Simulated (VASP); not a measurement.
# Ni (Im-3m) in VASP: notebook

Ni is run at these levels: BLYP; tasks: relaxation of cell and atoms, single point.

Everything below comes from runs of VASP 6.6.1. Logs are shortened: lines on timing, memory, paths and dates and some standing lists are left out, and cuts for length are marked.

## (1) The cell of the first run

Symmetry: Im-3m, No. 229, cubic system. Conventional cell: a = 2.797 Å, b = 2.797 Å, c = 2.797 Å, α = 90.00°, β = 90.00°, γ = 90.00°. Ni (site symmetry m-3m) has 14 Ni at 2.42 to 2.80 Å within 3.2 Å.

## (2) Relaxation of cell and atoms, BLYP

File INCAR:

```
AGGAC = 1.0
AGGAX = 1.0
ALDAC = 0.0
ALDAX = 1.0
ALGO = Normal
EDIFF = 1E-6
EDIFFG = -0.01
ENCUT = 600
GGA = B5
IBRION = 2
ISIF = 3
ISMEAR = -1
LASPH = T
LCHARG = F
LREAL = F
LWAVE = F
NELM = 80
NSW = 80
PREC = Accurate
SIGMA = 0.1
```

File KPOINTS:

```
k-points
0
Gamma
  16 16 16
```

File POSCAR:

```
Ni
1.0
   -1.3984527048      1.3984527048      1.3984527048
    1.3984527048     -1.3984527048      1.3984527048
    1.3984527048      1.3984527048     -1.3984527048
Ni
1
Direct
    0.0000000000      0.0000000000      0.0000000000
```

Potentials or basis: VASP PAW PBE potentials, release 64 (Ni).

Launch:

```
cat potpaw_PBE.64/Ni/POTCAR > POTCAR
mpirun -np 1 vasp_std > vasp.out
```

OUTCAR:

```text
EDIFF = 1E-6
   EDIFFG = -0.01
   ENCUT = 600
   GGA = B5
   IBRION = 2
   ISIF = 3
   ISMEAR = -1
   LASPH = T
   LREAL = F
   NELM = 80
   NSW = 80
   PREC = Accurate

 ion  position               nearest neighbor table
   1  0.000  0.000  0.000-

  LATTYP: Found a body centered cubic cell.
 ALAT       =     2.7969054096

  Lattice vectors:

 A1 = (  -1.3984527048,   1.3984527048,   1.3984527048)
 A2 = (   1.3984527048,  -1.3984527048,   1.3984527048)
 A3 = (   1.3984527048,   1.3984527048,  -1.3984527048)

Analysis of symmetry for initial positions (statically):
=====================================================================
 Subroutine PRICEL returns:
 Original cell was already a primitive cell.

 Routine SETGRP: Setting up the symmetry group for a
 body centered cubic supercell.

 Subroutine GETGRP returns: Found 48 space group operations
 (whereof 48 operations were pure point group operations)
 out of a pool of 48 trial point group operations.

The static configuration has the point symmetry O_h .

Analysis of symmetry for dynamics (positions and initial velocities):
=====================================================================
 Subroutine PRICEL returns:
 Original cell was already a primitive cell.

 Routine SETGRP: Setting up the symmetry group for a
 body centered cubic supercell.

 Subroutine GETGRP returns: Found 48 space group operations
 (whereof 48 operations were pure point group operations)
 out of a pool of 48 trial point group operations.

The dynamic configuration has the point symmetry O_h .

 Subroutine INISYM returns: Found 48 space group operations
 (whereof 48 operations are pure point group operations),
 and found     1 'primitive' translations

----------------------------------------------------------------------------------------

                                     Primitive cell

  volume of cell :      10.9396

  direct lattice vectors                    reciprocal lattice vectors
    -1.398452705  1.398452705  1.398452705     0.000000000  0.357538012  0.357538012
     1.398452705 -1.398452705  1.398452705     0.357538012  0.000000000  0.357538012
     1.398452705  1.398452705 -1.398452705     0.357538012  0.357538012  0.000000000

  length of vectors
     2.422191137  2.422191137  2.422191137     0.505635106  0.505635106  0.505635106

  position of ions in fractional coordinates (direct lattice)
     0.000000000  0.000000000  0.000000000

  ion indices of the primitive-cell ions
   primitive index   ion index
                 1           1

----------------------------------------------------------------------------------------

 KPOINTS: k-points

Automatic generation of k-mesh.
 Grid dimensions read from file:
 generate k-points for:   16   16   16

 Generating k-lattice:

  Cartesian coordinates                     Fractional coordinates (reciprocal lattice)
     0.000000000  0.022346126  0.022346126     0.062500000  0.000000000  0.000000000
     0.022346126  0.000000000  0.022346126     0.000000000  0.062500000  0.000000000
     0.022346126  0.022346126  0.000000000     0.000000000  0.000000000  0.062500000

  Length of vectors
     0.031602194  0.031602194  0.031602194

  Shift w.r.t. Gamma in fractional coordinates (k-lattice)
     0.000000000  0.000000000  0.000000000

 Subroutine IBZKPT returns following result:
 ===========================================

 Found    145 irreducible k-points:

 Following reciprocal coordinates:
            Coordinates               Weight
  0.000000  0.000000  0.000000      1.000000
  0.062500  0.000000  0.000000     12.000000
  0.125000  0.000000  0.000000     12.000000
  0.187500  0.000000  0.000000     12.000000
  0.250000  0.000000  0.000000     12.000000
  0.312500  0.000000  0.000000     12.000000
[... 16 lines left out ...]
  0.187500  0.187500  0.000000     24.000000
  0.250000  0.187500 -0.000000     48.000000
 [... further k-points ...]
   k-points           NKPTS =    145   k-points in BZ     NKDIM =    145   number of bands    NBANDS=      9
   number of dos      NEDOS =    301   number of ions     NIONS =      1
   total plane-waves  NPLWV =   8000
   dimension x,y,z NGX =    20 NGY =   20 NGZ =   20
   dimension x,y,z NGXF=    40 NGYF=   40 NGZF=   40
   ions per type =               1
   NGX,Y,Z   is equivalent  to a cutoff of  13.73, 13.73, 13.73 a.u.
   NGXF,Y,Z  is equivalent  to a cutoff of  27.45, 27.45, 27.45 a.u.
 SYSTEM =  unknown system
   PREC   = accura    normal or accurate (medium, high low for compatibility)
   ISTART =      0    job   : 0-new  1-cont  2-samecut
   ICHARG =      2    charge: 1-file 2-atom 10-const
   ISPIN  =      1    spin polarized calculation?
   LNONCOLLINEAR =      F non collinear calculations
   LSORBIT =      F    spin-orbit coupling
   LASPH  =      T    aspherical Exc in radial PAW
   ENCUT  =  600.0 eV  44.10 Ry    6.64 a.u.   4.84  4.84  4.84*2*pi/ulx,y,z
   NELM   =     80;   NELMIN=  2; NELMDL= -5     # of ELM steps
   EDIFF  = 0.1E-05   stopping-criterion for ELM
   LREAL  =      F    real-space projection
   EDIFFG = -.1E-01   stopping-criterion for IOM
   NSW    =     80    number of steps for IOM
   IBRION =      2    ionic relax: 0-MD 1-quasi-New 2-CG
   NFREE  =      1    steps in history (QN), initial steepest desc. (CG)
   ISIF   =      3    stress and relaxation
   ISYM   =      2    0-nonsym 1-usesym 2-fastsym
   POTIM  = 0.5000    time-step for ionic-motion
   TEBEG  =    0.0;   TEEND  =   0.0 temperature during run
   PSTRESS=    0.0 pullay stress
   NELECT =      10.0000    total number of electrons
   NUPDOWN=      -1.0000    fix difference up-down
   EMIN   =  10.00;   EMAX   =-10.00  energy-range for DOS
   EFERMI =   0.00;   METHOD = LEGACY
   ISMEAR =    -1;   SIGMA  =   0.10  broadening in eV -4-tet -1-fermi 0-gaus
   EFERMI_NEDOS =   21; number of points for ismear=-14 and -15
   IALGO  =     38    algorithm
   IMIX   =      4    mixing-type and parameters
     AMIX     =   0.40;   BMIX     =  1.00
     AMIX_MAG =   1.60;   BMIX_MAG =  1.00
  volume/ion in A,a.u.               =      10.94        73.82
  Fermi-wavevector in a.u.,A,eV,Ry     =   1.588816  3.002428 34.345698  2.524338
  Thomas-Fermi vector in A             =   2.687762
   LORBIT       =      0    0 simple, 1 ext, 2 COOP (PROOUT), +10 PAW based schemes
   GGA     = B5    functional components
   LHFCALC =     F    Hartree Fock is set to
   AEXX    =    0.0000 exact exchange contribution
   IVDW    =     0    specifies the selected vdW correction
   LEPSILON=     F    determine dielectric tensor
   LRPA    =     F    only Hartree local field effects (RPA)
 conjugate gradient relaxation of ions
 non-spin polarized calculation
  energy-cutoff  :      600.00
  volume of cell :       10.94
 maximum number of plane-waves:       378
   NGX =  9   NGY =  9   NGZ =  9

--------------------------------------- Ionic step        1  -------------------------------------------

 number of electron      10.0000000 magnetization

 number of electron       9.9999993 magnetization

 Free energy of the ion-electron system (eV)
  ---------------------------------------------------
  ext. energy  EPLUGINS =         0.00000000
  ---------------------------------------------------
  free energy    TOTEN  =        -4.52457121 eV

  energy without entropy =       -4.45617560  energy(sigma->0) =       -4.49037340

------------------------ aborting loop because EDIFF is reached ----------------------------------------

  FORCE on cell =-STRESS in cart. coord.  units (eV):
  Direction    XX          YY          ZZ          XY          YZ          ZX
  --------------------------------------------------------------------------------------
  -------------------------------------------------------------------------------------
  Total        0.6250723      0.6250723      0.6250723     -0.0000000      0.0000000      0.0000000
  in kB       91.5456057     91.5456057     91.5456057     -0.0000000      0.0000000      0.0000000
  external PRESSURE =      91.5456057 kB  Pullay stress =       0.0000000 kB
[... 55 lines left out ...]
  energy  without entropy=       -4.4537845600  energy(sigma->0) =       -4.49224809

--------------------------------------- Ionic step        3  -------------------------------------------

 number of electron      10.0000000 magnetization

 Free energy of the ion-electron system (eV)
  ---------------------------------------------------
  ext. energy  EPLUGINS =         0.00000000
  ---------------------------------------------------
  free energy    TOTEN  =        -4.53962059 eV

  energy without entropy =       -4.46655282  energy(sigma->0) =       -4.50308670

 E-fermi :   8.8876     XC(G=0): -12.3452

 val. band max:        8.8831139098   @ k =  -0.3750   0.4375   0.1875
 cond. band min:       8.8911054954   @ k =   0.4375   0.0000   0.0000
 fundamental gap:      0.0079915857
 Fermi energy:         8.8876212230

 k-point     1 :       0.0000    0.0000    0.0000
  band No.  band energies     occupation
      1       0.5810      2.00000
      2       7.1132      2.00000
      3       7.1132      2.00000
      4       7.1132      2.00000
      5       8.3310      1.99238
      6       8.3310      1.99238
      7      35.1595      0.00000
      8      35.1595      0.00000
      9      35.1595      0.00000
[... 265 lines left out ...]
 k-point    24 :       0.2500    0.1875   -0.0000
  band No.  band energies     occupation
      1       4.9403      2.00000
      2       6.4359      2.00000
      3       6.7416      2.00000
      4       8.1355      1.99892
      5       8.5253      1.94798
      6       9.7742      0.00028
      7      20.5043      0.00000
      8      22.5717      0.00000
      9      28.6485      0.00000

 [... further k-points ...]
[... 5 lines left out ...]
  --------------------------------------------------------------------------------------
  -------------------------------------------------------------------------------------
  Total       -0.0028467     -0.0028467     -0.0028467      0.0000000      0.0000000     -0.0000000
  in kB       -0.3967475     -0.3967475     -0.3967475      0.0000000      0.0000000     -0.0000000
  external PRESSURE =      -0.3967475 kB  Pullay stress =       0.0000000 kB
[... 16 lines left out ...]
  FREE ENERGIE OF THE ION-ELECTRON SYSTEM (eV)
  ---------------------------------------------------
  free  energy   TOTEN  =        -4.5396205852 eV

  energy  without entropy=       -4.4665528201  energy(sigma->0) =       -4.50308670

 reached required accuracy - stopping structural energy minimisation
```

Wall time 57 s (1 thread of Intel Xeon 8259CL, shared host); peak memory 0.14 GiB.

What came out:

```yaml
Free_energy: -4.5396 eV
Relaxed_volume: 11.50 Å³/atom
Relaxed_cell: a = 2.463 Å, b = 2.463 Å, c = 2.463 Å, α = 109.47°, β = 109.47°, γ = 109.47°
Space_group_after_relaxing_to_0.05_Å: Im-3m (No. 229)
Energy_gained_by_relaxing: 15.0 meV/atom
Ionic_steps: 3
Pressure_after_relaxing: 0.0 GPa
Band_gap_on_the_k_mesh: zero (band 5 reaches 9.24 eV, above the bottom of band 6 at 8.27 eV)
```

The path:
```tsv
step	energy change (eV)	largest force (eV/Å)	pressure (GPa)	volume (Å³)
1	0.0000	0.0000	9.15	10.94
2	-0.0061	0.0000	-5.90	11.96
3	-0.0150	0.0000	-0.04	11.50
```

Final structure:
```
CELL_PARAMETERS angstrom
-1.42176 1.42176 1.42176
1.42176 -1.42176 1.42176
1.42176 1.42176 -1.42176
ATOMIC_POSITIONS crystal
Ni 0.00000 0.00000 0.00000
```

Caveat: the PAW data sets were made with another functional, which shifts forces and pressure a little; the run has no spin polarisation. Spin polarisation is off, so any magnetic state and its effect on volume and gap are missing.

## (3) Single point, BLYP

This run uses another cell than the first one, of 11.49 Å³/atom, 1.050 times its volume.

File INCAR:

```
SYSTEM = Ni
  PREC = Accurate
  ENCUT = 520
  EDIFF = 1E-6
  ISMEAR = -1
  SIGMA = 0.1
  LREAL = .FALSE.
  LASPH = .TRUE.
  NELM = 100
  ALGO = Normal
  ISIF = 2
  LWAVE = .FALSE.
  LCHARG = .FALSE.
  GGA = B5
  ALDAX = 1.0
  AGGAX = 1.0
  AGGAC = 1.0
  ALDAC = 0.0
  NBANDS = 11
```

File KPOINTS:

```
Automatic mesh
0
G
  25 25 25
  0 0 0
```

File POSCAR:

```
Ni
1.0
   -1.4214703369      1.4214703369      1.4214703369
    1.4214703369     -1.4214703369      1.4214703369
    1.4214703369      1.4214703369     -1.4214703369
Ni
1
Direct
    0.0000000000      0.0000000000      0.0000000000
```

Potentials or basis: VASP PAW PBE potentials, release 64 (Ni).

Launch:

```
cat potpaw_PBE.64/Ni/POTCAR > POTCAR
mpirun -np 1 vasp_std > vasp.out
```

Run time: 66 s. Hardware: 1 thread of Intel Xeon 8259CL, shared host; peak memory 0.17 GiB.

Results (log left out):

| Item | Value |
| --- | --- |
| Free energy | -4.5405 eV |
| Pressure | 0.1 GPa |
| Band gap on the k mesh | zero (band 5 reaches 9.24 eV, above the bottom of band 6 at 8.27 eV) |

Levels at points of the mesh, in eV from the Fermi level:
| k point | band 3 | band 4 | band 5 | band 6 | band 7 | band 8 |
| --- | --- | --- | --- | --- | --- | --- |
| (0.00, 0.00, 0.00) | -1.77 | -1.77 | -0.56 | -0.56 | 26.28 | 26.28 |

Caveat: the PAW data sets were made with another functional, which shifts forces and pressure a little; the run has no spin polarisation. Spin polarisation is off, so any magnetic state and its effect on volume and gap are missing.

(Continued in part 2 of 3.)
